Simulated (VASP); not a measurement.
# AlGa3O6 (R3) in VASP: a series of runs

Aim: see how the results for AlGa3O6 move with the level of theory and the settings. Levels: PBE, r2SCAN. Tasks: single point.

Program: VASP 6.6.1. These are calculated values, not measurements. Logs are shortened: lines on timing, memory, paths and dates and some standing lists are left out, and cuts for length are marked.

### Step 1. The cell of the first run

The structure is trigonal, space group R3 (No. 146). The conventional cell has a = 4.995 Å, b = 4.995 Å, c = 13.492 Å, α = 90.00°, β = 90.00°, γ = 120.00°. Within 2.5 Å of Al (site symmetry 3) lie 6 O at 1.90 to 1.99 Å. Ga (site symmetry 3) has 6 O at 1.94 to 2.12 Å within 2.6 Å. Within 2.6 Å of Ga (site symmetry 3) lie 6 O at 1.95 to 2.11 Å. Within 2.6 Å of Ga (site symmetry 3) lie 6 O at 1.94 to 2.10 Å. Within 2.6 Å of O (site symmetry 1) lie 3 Ga at 1.94 to 2.12 Å and 1 Al at 1.99 Å and 2 O at 2.58 Å. O (site symmetry 1) has 1 Al at 1.90 Å and 3 Ga at 1.94 to 2.11 Å within 2.5 Å.

### Step 2. Single point, PBE

Input file INCAR:

```
SYSTEM = AlGa3O6
PREC = Accurate ; ENCUT = 520
EDIFF = 1E-7 ; ISMEAR = -1
SIGMA = 0.02 ; LREAL = .FALSE.
LASPH = .TRUE. ; NELM = 100
ALGO = Normal ; ISIF = 2
LWAVE = .FALSE. ; LCHARG = .FALSE.
GGA = PE ; NBANDS = 50
```

Input file KPOINTS:

```
Automatic mesh
0
G
  6 6 6
  0 0 0
```

Input file POSCAR:

```
AlGa3O6
1.0
    2.4976922989      1.4420433194      4.4974567700
   -2.4976922989      1.4420433194      4.4974567700
    0.0000000000     -2.8840866439      4.4974567684
Al Ga O
1 3 6
Direct
    0.8503265142      0.8503265142      0.8503265142
    0.6406095883      0.6406095883      0.6406095883
    0.3557251037      0.3557251037      0.3557251037
    0.1449839278      0.1449839278      0.1449839278
    0.7486689116      0.4570843512      0.0529955820
    0.9472336421      0.2352011089      0.5671712702
    0.0529955820      0.7486689116      0.4570843512
    0.4570843512      0.0529955820      0.7486689116
    0.5671712702      0.9472336421      0.2352011089
    0.2352011089      0.5671712702      0.9472336421
```

Potentials or basis: VASP PAW PBE potentials, release 64 (Al, Ga_d, O).

Run with:

```sh
> cat potpaw_PBE.64/Al/POTCAR potpaw_PBE.64/Ga_d/POTCAR potpaw_PBE.64/O/POTCAR > POTCAR
> mpirun -np 1 vasp_std > vasp.out
```

OUTCAR:

```text
SYSTEM = AlGa3O6
   PREC = Accurate
   ENCUT = 520
   EDIFF = 1E-7
   ISMEAR = -1
   LREAL = .FALSE.
   LASPH = .TRUE.
   NELM = 100
   ISIF = 2
   GGA = PE

 ion  position               nearest neighbor table
   1  0.850  0.850  0.850-   6 1.90   9 1.90  10 1.90   5 1.99   7 1.99   8 1.99   2 2.83   4 2.93
                             4 2.93   4 2.93
   2  0.641  0.641  0.641-  10 1.94   9 1.94   6 1.94   7 2.12   5 2.12   8 2.12   1 2.83
   3  0.356  0.356  0.356-   5 1.95   8 1.95   7 1.95   6 2.11  10 2.11   9 2.11   4 2.84
   4  0.145  0.145  0.145-   7 1.94   8 1.94   5 1.94  10 2.10   6 2.10   9 2.10   3 2.84   1 2.93
                             1 2.93   1 2.93
   5  0.749  0.457  0.053-   4 1.94   3 1.95   1 1.99   2 2.12
   6  0.947  0.235  0.567-   1 1.90   2 1.94   4 2.10   3 2.11
   7  0.053  0.749  0.457-   4 1.94   3 1.95   1 1.99   2 2.12
   8  0.457  0.053  0.749-   4 1.94   3 1.95   1 1.99   2 2.12
   9  0.567  0.947  0.235-   1 1.90   2 1.94   4 2.10   3 2.11
  10  0.235  0.567  0.947-   1 1.90   2 1.94   4 2.10   3 2.11

  LATTYP: Found a trigonal (rhomboedric) cell.
 ALAT       =     5.3427589458
 COS(alpha) =     0.5629041281

  Lattice vectors:

 A1 = (   2.4976922989,   1.4420433194,   4.4974567700)
 A2 = (  -2.4976922989,   1.4420433194,   4.4974567700)
 A3 = (   0.0000000000,  -2.8840866439,   4.4974567684)

Analysis of symmetry for initial positions (statically):
=====================================================================
 Subroutine PRICEL returns:
 Original cell was already a primitive cell.

 Routine SETGRP: Setting up the symmetry group for a
 trigonal (rhombohedral) supercell.

 Subroutine GETGRP returns: Found  3 space group operations
 (whereof  3 operations were pure point group operations)
 out of a pool of 12 trial point group operations.

The static configuration has the point symmetry C_3 .

Analysis of symmetry for dynamics (positions and initial velocities):
=====================================================================
 Subroutine PRICEL returns:
 Original cell was already a primitive cell.

 Routine SETGRP: Setting up the symmetry group for a
 trigonal (rhombohedral) supercell.

 Subroutine GETGRP returns: Found  3 space group operations
 (whereof  3 operations were pure point group operations)
 out of a pool of 12 trial point group operations.

The dynamic configuration has the point symmetry C_3 .

 Subroutine INISYM returns: Found  3 space group operations
 (whereof  3 operations are pure point group operations),
 and found     1 'primitive' translations

[... 113 lines left out ...]
   NSW    =      0    number of steps for IOM
   IBRION =     -1    ionic relax: 0-MD 1-quasi-New 2-CG
   NFREE  =      0    steps in history (QN), initial steepest desc. (CG)
   ISIF   =      2    stress and relaxation
   ISYM   =      2    0-nonsym 1-usesym 2-fastsym
   POTIM  = 0.5000    time-step for ionic-motion
   TEBEG  =    0.0;   TEEND  =   0.0 temperature during run
   PSTRESS=    0.0 pullay stress
   NELECT =      78.0000    total number of electrons
   NUPDOWN=      -1.0000    fix difference up-down
   EMIN   =  10.00;   EMAX   =-10.00  energy-range for DOS
   EFERMI =   0.00;   METHOD = LEGACY
   ISMEAR =    -1;   SIGMA  =   0.02  broadening in eV -4-tet -1-fermi 0-gaus
   EFERMI_NEDOS =   21; number of points for ismear=-14 and -15
   IALGO  =     38    algorithm
   IMIX   =      4    mixing-type and parameters
     AMIX     =   0.40;   BMIX     =  1.00
     AMIX_MAG =   1.60;   BMIX_MAG =  1.00
  volume/ion in A,a.u.               =       9.72        65.59
  Fermi-wavevector in a.u.,A,eV,Ry     =   1.521346  2.874926 31.490579  2.314492
  Thomas-Fermi vector in A             =   2.630073
   LORBIT       =      0    0 simple, 1 ext, 2 COOP (PROOUT), +10 PAW based schemes
   GGA     = PE    functional components
   LHFCALC =     F    Hartree Fock is set to
   AEXX    =    0.0000 exact exchange contribution
   IVDW    =     0    specifies the selected vdW correction
   LEPSILON=     F    determine dielectric tensor
   LRPA    =     F    only Hartree local field effects (RPA)
 non-spin polarized calculation
  energy-cutoff  :      520.00
  volume of cell :       97.19
 maximum number of plane-waves:      2642
   NGX = 19   NGY = 19   NGZ = 19

 number of electron      77.9999996 magnetization

 Free energy of the ion-electron system (eV)
  ---------------------------------------------------
  ext. energy  EPLUGINS =         0.00000000
  ---------------------------------------------------
  free energy    TOTEN  =       -63.18785843 eV

  energy without entropy =      -63.18785843  energy(sigma->0) =      -63.18785843

 E-fermi :   5.0638     XC(G=0): -11.8813

 val. band max:        4.5455961677   @ k =  -0.1667   0.1667   0.0000
 cond. band min:       7.5831940374   @ k =   0.0000   0.0000   0.0000
 fundamental gap:      3.0375978698
 Fermi energy:         5.0638098963

 k-point     1 :       0.0000    0.0000    0.0000
  band No.  band energies     occupation
      1     -14.2593      2.00000
      2     -12.3115      2.00000
      3     -12.3115      2.00000
      4     -12.2869      2.00000
      5     -12.0884      2.00000
      6     -12.0884      2.00000
[... 1261 lines left out ...]
     49      16.7660      0.00000
     50      16.9408      0.00000

 [... further k-points ...]
[... 5 lines left out ...]
  --------------------------------------------------------------------------------------
  -------------------------------------------------------------------------------------
  Total        0.4361252      0.4361252      0.3638237     -0.0000001      0.0000000     -0.0000000
  in kB        7.1892948      7.1892948      5.9974422     -0.0000024      0.0000000     -0.0000000
  external PRESSURE =       6.7920106 kB  Pullay stress =       0.0000000 kB

 VOLUME and BASIS-vectors are now :
 -----------------------------------------------------------------------------
  energy-cutoff  :      520.00
  volume of cell :       97.19
      direct lattice vectors                 reciprocal lattice vectors
     2.497692299  1.442043319  4.497456770     0.200184787  0.115576740  0.074115962
    -2.497692299  1.442043319  4.497456770    -0.200184787  0.115576740  0.074115962
     0.000000000 -2.884086644  4.497456768     0.000000000 -0.231153481  0.074115962

 POSITION                                       TOTAL-FORCE (eV/Angst)
 -----------------------------------------------------------------------------------
      0.00000     -0.00000     11.47292         0.000000     -0.000000      0.004977
      0.00000     -0.00000      8.64334         0.000000      0.000000     -0.007834
      0.00000     -0.00000      4.79957         0.000000     -0.000000      0.009542
      0.00000     -0.00000      1.95618         0.000000      0.000000     -0.014463
      0.72829      1.58590      5.66117        -0.015810      0.022841      0.021137
      1.77844      0.06935      7.86878         0.020602     -0.037826     -0.018544
     -1.73758     -0.16224      5.66117        -0.011876     -0.025113      0.021137
      1.00929     -1.42367      5.66117         0.027686      0.002271      0.021137
     -0.94928      1.50550      7.86878         0.022458      0.036755     -0.018544
     -0.82916     -1.57485      7.86878        -0.043059      0.001072     -0.018544
 -----------------------------------------------------------------------------------
    total drift:                               -0.000000      0.000000     -0.000510

  FREE ENERGIE OF THE ION-ELECTRON SYSTEM (eV)
  ---------------------------------------------------
  free  energy   TOTEN  =       -63.1878584268 eV

  energy  without entropy=      -63.1878584268  energy(sigma->0) =      -63.18785843
```

stdout:

```text
POSCAR found type information on POSCAR AlGaO
 POSCAR found :  3 types and      10 ions
 scaLAPACK will be used
 LDA part: xc-table for (Slater+PW92), standard interpolation
 POSCAR, INCAR and KPOINTS ok, starting setup
 FFT: planning ... GRIDC
 FFT: planning ... GRID_SOFT
 FFT: planning ... GRID
 WAVECAR not read
 entering main loop
```

Wall time 2.8 min (1 thread of AMD EPYC 9R45 (Zen 5), shared host); peak memory 0.31 GiB.

Results:

- Free energy: -63.1879 eV
- Pressure: 0.7 GPa
- Largest force: 0.047 eV/Å
- Band gap on the k mesh: 3.04 eV, indirect (least direct gap 3.21 eV)

Forces in eV/Å, atoms in the order of the input:
```
Al   0.000  0.000  0.005
Ga   0.000  0.000 -0.008
Ga   0.000  0.000  0.010
Ga   0.000  0.000 -0.014
O   -0.016  0.023  0.021
O    0.021 -0.038 -0.019
O   -0.012 -0.025  0.021
O    0.028  0.002  0.021
O    0.022  0.037 -0.019
O   -0.043  0.001 -0.019
```

A k mesh can miss the band edges. Expect the measured gap to be larger: semilocal functionals such as PBE lack the derivative discontinuity.

### Step 3. Single point, r2SCAN

This run uses another cell than the first one, of 9.34 Å³/atom, 0.961 times its volume.

Input file POSCAR:

```
AlGa3O6
1.0
    2.4643179219      1.4227746139      4.4417557903
   -2.4643179219      1.4227746139      4.4417557903
    0.0000000000     -2.8455492328      4.4417557887
Al Ga O
1 3 6
Direct
    0.8504135176      0.8504135176      0.8504135176
    0.6414783119      0.6414783119      0.6414783119
    0.3552449197      0.3552449197      0.3552449197
    0.1453192822      0.1453192822      0.1453192822
    0.7486727104      0.4557691482      0.0534373152
    0.9468615796      0.2363182241      0.5664849912
    0.0534373152      0.7486727104      0.4557691482
    0.4557691482      0.0534373152      0.7486727104
    0.5664849912      0.9468615796      0.2363182241
    0.2363182241      0.5664849912      0.9468615796
```

Input file INCAR.step1:

```
ALGO = Normal
EDIFF = 1E-4
ENCUT = 520
GGA = PE
ISMEAR = -1
LASPH = T
LCHARG = F
LREAL = F
LWAVE = T
NBANDS = 50
NELM = 60
PREC = Accurate
SIGMA = 0.02
```

Input file INCAR.step2:

```
ALGO = Normal
EDIFF = 1E-7
ENCUT = 520
ISIF = 2
ISMEAR = -1
ISTART = 1
LASPH = T
LCHARG = T
LELF = T
LMIXTAU = T
LREAL = F
LVHAR = T
LWAVE = F
METAGGA = R2SCAN
NBANDS = 50
NELM = 60
PREC = Accurate
SIGMA = 0.02
```

Input file KPOINTS:

```
k-points
0
Gamma
  6 6 6
```

Potentials or basis: VASP PAW PBE potentials, release 64 (Al, Ga_d, O).

Run with:

```sh
> cat potpaw_PBE.64/Al/POTCAR potpaw_PBE.64/Ga_d/POTCAR potpaw_PBE.64/O/POTCAR > POTCAR
> cp INCAR.step1 INCAR
> mpirun -np 1 vasp_std > vasp.out
> cp INCAR.step2 INCAR
> mpirun -np 1 vasp_std > vasp.out
```

OUTCAR:

```text
EDIFF = 1E-7
   ENCUT = 520
   ISIF = 2
   ISMEAR = -1
   ISTART = 1
   LASPH = T
   LREAL = F
   METAGGA = R2SCAN
   NELM = 60
   PREC = Accurate

 ion  position               nearest neighbor table
   1  0.850  0.850  0.850-   6 1.88   9 1.88  10 1.88   5 1.97   7 1.97   8 1.97   2 2.78   4 2.89
                             4 2.89   4 2.89
   2  0.641  0.641  0.641-  10 1.92   9 1.92   6 1.92   7 2.09   5 2.09   8 2.09   1 2.78   3 2.91
                             3 2.91   3 2.91
   3  0.355  0.355  0.355-   5 1.92   8 1.92   7 1.92   6 2.08  10 2.08   9 2.08   4 2.80   2 2.91
                             2 2.91   2 2.91
[... 1498 lines left out ...]

 VOLUME and BASIS-vectors are now :
 -----------------------------------------------------------------------------
  energy-cutoff  :      520.00
  volume of cell :       93.44
      direct lattice vectors                 reciprocal lattice vectors
     2.464317922  1.422774614  4.441755790     0.202895899  0.117142002  0.075045399
    -2.464317922  1.422774614  4.441755790    -0.202895899  0.117142002  0.075045399
     0.000000000 -2.845549233  4.441755789     0.000000000 -0.234284004  0.075045398

 POSITION                                       TOTAL-FORCE (eV/Angst)
 -----------------------------------------------------------------------------------
      0.00000     -0.00000     11.33199         0.000000      0.000000     -0.020342
      0.00000     -0.00000      8.54787         0.000000     -0.000000      0.046751
      0.00000     -0.00000      4.73373         0.000000      0.000000     -0.029844
      0.00000     -0.00000      1.93642         0.000000     -0.000000      0.024421
      0.72181      1.56159      5.58719        -0.047761      0.073900      0.041175
      1.75100      0.07144      7.77158         0.072478     -0.059918     -0.048170
     -1.71328     -0.15569      5.58719        -0.040118     -0.078312      0.041175
      0.99147     -1.40590      5.58719         0.087880      0.004413      0.041175
     -0.93737      1.48070      7.77158         0.015652      0.092727     -0.048170
     -0.81364     -1.55213      7.77158        -0.088130     -0.032809     -0.048170
 -----------------------------------------------------------------------------------
    total drift:                                0.000000      0.000000     -0.004967

  FREE ENERGIE OF THE ION-ELECTRON SYSTEM (eV)
  ---------------------------------------------------
  free  energy   TOTEN  =      -100.7528931338 eV

  energy  without entropy=     -100.7528931338  energy(sigma->0) =     -100.75289313
```

OUTCAR.step1:

```text
EDIFF = 1E-4
   ENCUT = 520
   GGA = PE
   ISMEAR = -1
   LASPH = T
[... 1527 lines left out ...]
     -1.71328     -0.15569      5.58719        -0.046947     -0.103338      0.088831
      0.99147     -1.40590      5.58719         0.112967      0.011012      0.088831
     -0.93737      1.48070      7.77158         0.086858      0.160797     -0.056662
     -0.81364     -1.55213      7.77158        -0.182683     -0.005177     -0.056662
 -----------------------------------------------------------------------------------
    total drift:                               -0.000000      0.000000      0.001572

  FREE ENERGIE OF THE ION-ELECTRON SYSTEM (eV)
  ---------------------------------------------------
  free  energy   TOTEN  =       -63.0598224551 eV

  energy  without entropy=      -63.0598224551  energy(sigma->0) =      -63.05982246
```

OSZICAR.step1:

```text
N       E                     dE             d eps       ncg     rms          rms(c)
DAV:   1     0.994240587567E+03    0.99424E+03   -0.35799E+04  4794   0.273E+03
DAV:   2     0.123760735125E+03   -0.87048E+03   -0.80731E+03  4192   0.719E+02
DAV:   3    -0.590142621352E+02   -0.18277E+03   -0.17701E+03  4614   0.232E+02
DAV:   4    -0.713884493608E+02   -0.12374E+02   -0.12250E+02  5082   0.663E+01
DAV:   5    -0.717914894773E+02   -0.40304E+00   -0.40248E+00  5384   0.120E+01    0.174E+01
DAV:   6    -0.629313362132E+02    0.88602E+01   -0.28090E+01  7328   0.631E+01    0.473E+00
DAV:   7    -0.630924791676E+02   -0.16114E+00   -0.29123E+00  4744   0.950E+00    0.331E+00
DAV:   8    -0.630863131736E+02    0.61660E-02   -0.46107E-01  6088   0.691E+00    0.116E+00
DAV:   9    -0.630589233863E+02    0.27390E-01   -0.11507E-01  6376   0.523E+00    0.223E-01
DAV:  10    -0.630596045983E+02   -0.68121E-03   -0.15118E-02  5888   0.103E+00    0.150E-01
DAV:  11    -0.630598031489E+02   -0.19855E-03   -0.22199E-03  4792   0.566E-01    0.430E-02
DAV:  12    -0.630598224551E+02   -0.19306E-04   -0.18273E-04  3456   0.284E-01
   1 F= -.63059822E+02 E0= -.63059822E+02  d E =-.101621E-11
```

Wall time 11 min (1 thread of AMD EPYC 9R45 (Zen 5), shared host); peak memory 0.32 GiB.

Results:

- Free energy: -100.7529 eV
- Pressure: 1.4 GPa
- Largest force: 0.106 eV/Å
- Band gap on the k mesh: 4.20 eV, indirect (least direct gap 4.38 eV)

Forces in eV/Å, atoms in the order of the input:
```
Al   0.000  0.000 -0.020
Ga   0.000  0.000  0.047
Ga   0.000  0.000 -0.030
Ga   0.000  0.000  0.024
O   -0.048  0.074  0.041
O    0.072 -0.060 -0.048
O   -0.040 -0.078  0.041
O    0.088  0.004  0.041
O    0.016  0.093 -0.048
O   -0.088 -0.033 -0.048
```

Levels at points of the mesh, in eV from the valence-band top:
```tsv
k point	band 37	band 38	band 39	band 40	band 41	band 42
(0.00, 0.00, 0.00)	-0.27	-0.18	-0.18	4.20	7.69	8.36
(0.50, 0.00, 0.00)	-0.92	-0.26	-0.17	7.27	7.51	7.57
(0.50, 0.50, 0.00)	-0.84	-0.37	-0.17	7.53	7.84	8.41
(0.50, 0.50, 0.50)	-0.46	-0.22	-0.22	6.78	7.25	8.71
```

Caveat: the PAW data sets were made with another functional, which shifts forces and pressure a little.
